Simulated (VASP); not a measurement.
# LiPS3 (R3m) in VASP: further runs

Runs on LiPS3. Level: PBE. Tasks: single point.

All numbers are computed with VASP 6.6.1; they aren't measurements. Logs are shortened: lines on timing, memory, paths and dates and some standing lists are left out, and cuts for length are marked.

## (1) The cell of the first run

It takes space group R3m (No. 160, trigonal). Conventional cell: a = 6.821 Å, b = 6.821 Å, c = 10.790 Å, α = 90.00°, β = 90.00°, γ = 120.00°. Within 3.5 Å of Li (site symmetry 3m) lie 3 S at 2.65 Å. P (site symmetry 3m) has 3 S at 1.96 Å within 2.6 Å. Within 2.7 Å of S (site symmetry m) lie 1 P at 1.96 Å and 1 Li at 2.65 Å.

The cell was generated, and may not be a known phase.

## (2) Single point, PBE

File INCAR:

```
SYSTEM = LiPS3
PREC = Accurate ; ENCUT = 750
EDIFF = 1E-6 ; ISMEAR = 0
SIGMA = 0.1 ; LREAL = .False.
LASPH = .True. ; NELM = 120
ALGO = Normal ; ISIF = 2
LWAVE = .False. ; LCHARG = .False.
GGA = PE ; NBANDS = 21
GGA_COMPAT = .False.
```

File KPOINTS:

```
Automatic mesh
0
Gamma
  3 3 3
  0 0 0
```

File POSCAR:

```
LiPS3
1.0
    3.4105963727      1.9691087339      3.5965815816
   -3.4105963727      1.9691087339      3.5965815816
    0.0000000000     -3.9382174678      3.5965815816
Li P S
1 1 3
Direct
    0.9361369742      0.9361369742      0.9361369742
    0.4512015195      0.4512015195      0.4512015195
    0.6047462480      0.1080690103      0.6047462480
    0.6047462480      0.6047462480      0.1080690103
    0.1080690103      0.6047462480      0.6047462480
```

Potentials or basis: VASP PAW PBE potentials, release 64 (Li_sv, P, S).

Launch:

```console
cat potpaw_PBE.64/Li_sv/POTCAR potpaw_PBE.64/P/POTCAR potpaw_PBE.64/S/POTCAR > POTCAR
mpirun -np 1 vasp_std > vasp.out
```

OUTCAR:

```text
SYSTEM = LiPS3
   PREC = Accurate
   ENCUT = 750
   EDIFF = 1E-6
   ISMEAR = 0
   LREAL = .False.
   LASPH = .True.
   NELM = 120
   ISIF = 2
   GGA = PE

 ion  position               nearest neighbor table
   1  0.936  0.936  0.936-   3 2.65   5 2.65   4 2.65
   2  0.451  0.451  0.451-   3 1.96   5 1.96   4 1.96
   3  0.605  0.108  0.605-   2 1.96   1 2.65
   4  0.605  0.605  0.108-   2 1.96   1 2.65
   5  0.108  0.605  0.605-   2 1.96   1 2.65

  LATTYP: Found a trigonal (rhomboedric) cell.
 ALAT       =     5.3333812817
 COS(alpha) =     0.1821279203

  Lattice vectors:

 A1 = (   3.4105963727,   1.9691087339,   3.5965815816)
 A2 = (  -3.4105963727,   1.9691087339,   3.5965815816)
 A3 = (   0.0000000000,  -3.9382174678,   3.5965815816)

Analysis of symmetry for initial positions (statically):
=====================================================================
 Subroutine PRICEL returns:
 Original cell was already a primitive cell.

 Routine SETGRP: Setting up the symmetry group for a
 trigonal (rhombohedral) supercell.

 Subroutine GETGRP returns: Found  6 space group operations
 (whereof  6 operations were pure point group operations)
 out of a pool of 12 trial point group operations.

The static configuration has the point symmetry C_3v.

Analysis of symmetry for dynamics (positions and initial velocities):
=====================================================================
 Subroutine PRICEL returns:
 Original cell was already a primitive cell.

 Routine SETGRP: Setting up the symmetry group for a
 trigonal (rhombohedral) supercell.

 Subroutine GETGRP returns: Found  6 space group operations
 (whereof  6 operations were pure point group operations)
 out of a pool of 12 trial point group operations.

The dynamic configuration has the point symmetry C_3v.

 Subroutine INISYM returns: Found  6 space group operations
 (whereof  6 operations are pure point group operations),
 and found     1 'primitive' translations

----------------------------------------------------------------------------------------

                                     Primitive cell

  volume of cell :     144.9243

  direct lattice vectors                    reciprocal lattice vectors
     3.410596373  1.969108734  3.596581582     0.146601927  0.084640662  0.092680598
    -3.410596373  1.969108734  3.596581582    -0.146601927  0.084640662  0.092680598
     0.000000000 -3.938217468  3.596581582     0.000000000 -0.169281324  0.092680598

  length of vectors
     5.333381282  5.333381282  5.333381282     0.192991865  0.192991865  0.192991865

  position of ions in fractional coordinates (direct lattice)
     0.936136974  0.936136974  0.936136974
     0.451201520  0.451201520  0.451201520
     0.604746248  0.108069010  0.604746248
     0.604746248  0.604746248  0.108069010
     0.108069010  0.604746248  0.604746248

  ion indices of the primitive-cell ions
   primitive index   ion index
                 1           1
                 2           2
                 3           3
                 4           4
                 5           5

----------------------------------------------------------------------------------------

 KPOINTS: Automatic mesh

Automatic generation of k-mesh.
 Grid dimensions read from file:
 generate k-points for:    3    3    3

 Generating k-lattice:

  Cartesian coordinates                     Fractional coordinates (reciprocal lattice)
     0.048867309  0.028213554  0.030893533     0.333333333  0.000000000 -0.000000000
    -0.048867309  0.028213554  0.030893533     0.000000000  0.333333333 -0.000000000
     0.000000000 -0.056427108  0.030893533    -0.000000000 -0.000000000  0.333333333

  Length of vectors
     0.064330622  0.064330622  0.064330622

  Shift w.r.t. Gamma in fractional coordinates (k-lattice)
     0.000000000  0.000000000  0.000000000

 Subroutine IBZKPT returns following result:
 ===========================================

 Found      6 irreducible k-points:

 Following reciprocal coordinates:
            Coordinates               Weight
  0.000000  0.000000  0.000000      1.000000
  0.333333  0.000000  0.000000      6.000000
  0.333333  0.333333  0.000000      6.000000
 -0.333333  0.333333  0.000000      6.000000
  0.333333  0.333333  0.333333      2.000000
 -0.333333  0.333333  0.333333      6.000000
   k-points           NKPTS =      6   k-points in BZ     NKDIM =      6   number of bands    NBANDS=     21
   number of dos      NEDOS =    301   number of ions     NIONS =      5
   total plane-waves  NPLWV = 110592
   dimension x,y,z NGX =    48 NGY =   48 NGZ =   48
   dimension x,y,z NGXF=    96 NGYF=   96 NGZF=   96
   ions per type =               1   1   3
   NGX,Y,Z   is equivalent  to a cutoff of  14.96, 14.96, 14.96 a.u.
   NGXF,Y,Z  is equivalent  to a cutoff of  29.92, 29.92, 29.92 a.u.
 SYSTEM =  LiPS3
   PREC   = accura    normal or accurate (medium, high low for compatibility)
   ISTART =      0    job   : 0-new  1-cont  2-samecut
   ICHARG =      2    charge: 1-file 2-atom 10-const
   ISPIN  =      1    spin polarized calculation?
   LNONCOLLINEAR =      F non collinear calculations
   LSORBIT =      F    spin-orbit coupling
   LASPH  =      T    aspherical Exc in radial PAW
   ENCUT  =  750.0 eV  55.12 Ry    7.42 a.u.  11.91 11.91 11.91*2*pi/ulx,y,z
   NELM   =    120;   NELMIN=  2; NELMDL= -5     # of ELM steps
   EDIFF  = 0.1E-05   stopping-criterion for ELM
   LREAL  =      F    real-space projection
   EDIFFG = 0.1E-04   stopping-criterion for IOM
   NSW    =      0    number of steps for IOM
   IBRION =     -1    ionic relax: 0-MD 1-quasi-New 2-CG
   NFREE  =      0    steps in history (QN), initial steepest desc. (CG)
   ISIF   =      2    stress and relaxation
   ISYM   =      2    0-nonsym 1-usesym 2-fastsym
   POTIM  = 0.5000    time-step for ionic-motion
   TEBEG  =    0.0;   TEEND  =   0.0 temperature during run
   PSTRESS=    0.0 pullay stress
   NELECT =      26.0000    total number of electrons
   NUPDOWN=      -1.0000    fix difference up-down
   EMIN   =  10.00;   EMAX   =-10.00  energy-range for DOS
   EFERMI =   0.00;   METHOD = LEGACY
   ISMEAR =     0;   SIGMA  =   0.10  broadening in eV -4-tet -1-fermi 0-gaus
   EFERMI_NEDOS =   21; number of points for ismear=-14 and -15
   IALGO  =     38    algorithm
   IMIX   =      4    mixing-type and parameters
     AMIX     =   0.40;   BMIX     =  1.00
     AMIX_MAG =   1.60;   BMIX_MAG =  1.00
  volume/ion in A,a.u.               =      28.98       195.60
  Fermi-wavevector in a.u.,A,eV,Ry     =   0.923320  1.744822 11.599235  0.852520
  Thomas-Fermi vector in A             =   2.048944
   LORBIT       =      0    0 simple, 1 ext, 2 COOP (PROOUT), +10 PAW based schemes
   GGA     = PE    functional components
   LHFCALC =     F    Hartree Fock is set to
   AEXX    =    0.0000 exact exchange contribution
   IVDW    =     0    specifies the selected vdW correction
   LEPSILON=     F    determine dielectric tensor
   LRPA    =     F    only Hartree local field effects (RPA)
 non-spin polarized calculation
 Gauss-broadening in eV      SIGMA  =   0.10
  energy-cutoff  :      750.00
  volume of cell :      144.92
 maximum number of plane-waves:      6785
   NGX = 23   NGY = 23   NGZ = 23

 number of electron      26.0000003 magnetization

 Free energy of the ion-electron system (eV)
  ---------------------------------------------------
  ext. energy  EPLUGINS =         0.00000000
  ---------------------------------------------------
  free energy    TOTEN  =       -21.34208357 eV

  energy without entropy =      -21.34208357  energy(sigma->0) =      -21.34208357

 E-fermi :   1.2802     XC(G=0):  -7.1457

 val. band max:        0.8749387526   @ k =   0.3333   0.3333   0.3333
 cond. band min:       1.6776344450   @ k =   0.0000   0.0000   0.0000
 fundamental gap:      0.8026956924
 Fermi energy:         1.2801777459

 k-point     1 :       0.0000    0.0000    0.0000
  band No.  band energies     occupation
      1     -46.2381      2.00000
      2     -14.4052      2.00000
      3     -11.5792      2.00000
      4     -11.5792      2.00000
      5      -7.5190      2.00000
      6      -3.8666      2.00000
[... 13 lines left out ...]
     20       6.1714      0.00000
     21       8.0172      0.00000

 k-point     2 :       0.3333    0.0000    0.0000
  band No.  band energies     occupation
      1     -46.2381      2.00000
      2     -14.3363      2.00000
      3     -11.7957      2.00000
      4     -11.5768      2.00000
      5      -7.0230      2.00000
      6      -4.3096      2.00000
[... 13 lines left out ...]
     20       7.2200      0.00000
     21       7.9103      0.00000

 k-point     3 :       0.3333    0.3333    0.0000
  band No.  band energies     occupation
      1     -46.2381      2.00000
      2     -14.3045      2.00000
      3     -11.7616      2.00000
      4     -11.6617      2.00000
      5      -7.0329      2.00000
      6      -4.3518      2.00000
[... 13 lines left out ...]
     20       7.2749      0.00000
     21       7.5553      0.00000

 k-point     4 :      -0.3333    0.3333    0.0000
  band No.  band energies     occupation
      1     -46.2381      2.00000
      2     -14.2836      2.00000
      3     -11.8690      2.00000
      4     -11.6331      2.00000
      5      -6.7019      2.00000
      6      -4.6930      2.00000
[... 13 lines left out ...]
     20       7.4105      0.00000
     21       7.6745      0.00000

 k-point     5 :       0.3333    0.3333    0.3333
  band No.  band energies     occupation
      1     -46.2381      2.00000
      2     -14.3122      2.00000
      3     -11.6488      2.00000
      4     -11.6488      2.00000
      5      -7.5622      2.00000
      6      -3.8490      2.00000
[... 13 lines left out ...]
     20       7.6568      0.00000
     21       7.6568      0.00000

 k-point     6 :      -0.3333    0.3333    0.3333
  band No.  band energies     occupation
      1     -46.2381      2.00000
      2     -14.2716      2.00000
      3     -11.8135      2.00000
      4     -11.6539      2.00000
      5      -7.0608      2.00000
      6      -4.2984      2.00000
[... 13 lines left out ...]
     20       7.4879      0.00000
     21       7.8705      0.00000

------------------------ aborting loop because EDIFF is reached ----------------------------------------

  FORCE on cell =-STRESS in cart. coord.  units (eV):
  Direction    XX          YY          ZZ          XY          YZ          ZX
  --------------------------------------------------------------------------------------
  -------------------------------------------------------------------------------------
  Total       -0.3914086     -0.3914086      0.0079320      0.0000000     -0.0000000      0.0000000
  in kB       -4.3271282     -4.3271282      0.0876904      0.0000000     -0.0000000      0.0000000
  external PRESSURE =      -2.8555220 kB  Pullay stress =       0.0000000 kB

 VOLUME and BASIS-vectors are now :
 -----------------------------------------------------------------------------
  energy-cutoff  :      750.00
  volume of cell :      144.92
      direct lattice vectors                 reciprocal lattice vectors
     3.410596373  1.969108734  3.596581582     0.146601927  0.084640662  0.092680598
    -3.410596373  1.969108734  3.596581582    -0.146601927  0.084640662  0.092680598
     0.000000000 -3.938217468  3.596581582     0.000000000 -0.169281324  0.092680598

 POSITION                                       TOTAL-FORCE (eV/Angst)
 -----------------------------------------------------------------------------------
      0.00000      0.00000     10.10068        -0.000000      0.000000     -0.002353
      0.00000      0.00000      4.86835        -0.000000      0.000000     -0.025480
      1.69397     -0.97801      4.73872        -0.127537      0.073633      0.009278
      0.00000      1.95602      4.73872        -0.000000     -0.147267      0.009278
     -1.69397     -0.97801      4.73872         0.127537      0.073633      0.009278
 -----------------------------------------------------------------------------------
    total drift:                               -0.000000     -0.000000      0.000263

  FREE ENERGIE OF THE ION-ELECTRON SYSTEM (eV)
  ---------------------------------------------------
  free  energy   TOTEN  =       -21.3420835727 eV

  energy  without entropy=      -21.3420835721  energy(sigma->0) =      -21.34208357
```

Run time: 32 s. Hardware: 1 thread of Intel Xeon 8481C, shared host; peak memory 0.32 GiB.

Results:

| Quantity | Value |
| --- | --- |
| Free energy | -21.3421 eV |
| Pressure | -0.3 GPa |
| Largest force | 0.148 eV/Å |
| Band gap on the k mesh | 0.80 eV (least direct gap 0.99 eV) |

Forces in eV/Å, atoms in the order of the input:
```
Li   0.000  0.000 -0.002
P    0.000  0.000 -0.025
S   -0.128  0.074  0.009
S    0.000 -0.147  0.009
S    0.128  0.074  0.009
```

Levels at points of the mesh, in eV from the valence-band top:
```csv
k point,band 11,band 12,band 13,band 14,band 15,band 16
"(0.00, 0.00, 0.00)",-1.36,-1.36,-0.19,0.80,1.56,3.05
```

## (3) Single point, PBE

File INCAR:

```
SYSTEM = LiPS3
ALGO = Normal ; EDIFF = 1E-6
ENCUT = 750 ; GGA = PE
GGA_COMPAT = .FALSE. ; ISIF = 2
ISMEAR = 0 ; LASPH = .TRUE.
LCHARG = .TRUE. ; LELF = .TRUE.
LREAL = .FALSE. ; LVHAR = .TRUE.
LWAVE = .FALSE. ; NBANDS = 21
NELM = 120 ; PREC = Accurate
SIGMA = 0.15
```

File KPOINTS:

```
k-points
0
G
  3 3 3
  0 0 0
```

POSCAR: that of step 2 with these lines changed.

```diff
@@ -8,3 +8,3 @@
 Direct
-    0.9361369742      0.9361369742      0.9361369742
+   -0.0638630258     -0.0638630258     -0.0638630258
     0.4512015195      0.4512015195      0.4512015195
```

Potentials or basis: VASP PAW PBE potentials, release 64 (Li_sv, P, S).

Launch:

```console
cat potpaw_PBE.64/Li_sv/POTCAR potpaw_PBE.64/P/POTCAR potpaw_PBE.64/S/POTCAR > POTCAR
mpirun -np 1 vasp_std > vasp.out
```

Wall time 40 s (1 thread of Intel Xeon 8481C, shared host); peak memory 0.32 GiB.

The run converged. Its results:

```yaml
Free_energy: -21.3421 eV
Pressure: -0.3 GPa
Largest_force: 0.148 eV/Å
Band_gap_on_the_k_mesh: 0.80 eV (least direct gap 0.99 eV)
```

Forces in eV/Å, atoms in the order of the input:
```
Li   0.000  0.000 -0.002
P    0.000  0.000 -0.025
S   -0.128  0.074  0.009
S    0.000 -0.147  0.009
S    0.128  0.074  0.009
```

Stress tensor (GPa, compression positive):
```
-0.43  0.00  0.00
 0.00 -0.43  0.00
 0.00  0.00  0.01
```

Levels at points of the mesh, in eV from the valence-band top:
```tsv
k point	band 11	band 12	band 13	band 14	band 15	band 16
(0.00, 0.00, 0.00)	-1.36	-1.36	-0.19	0.80	1.56	3.05
```

A k mesh can miss the band edges.
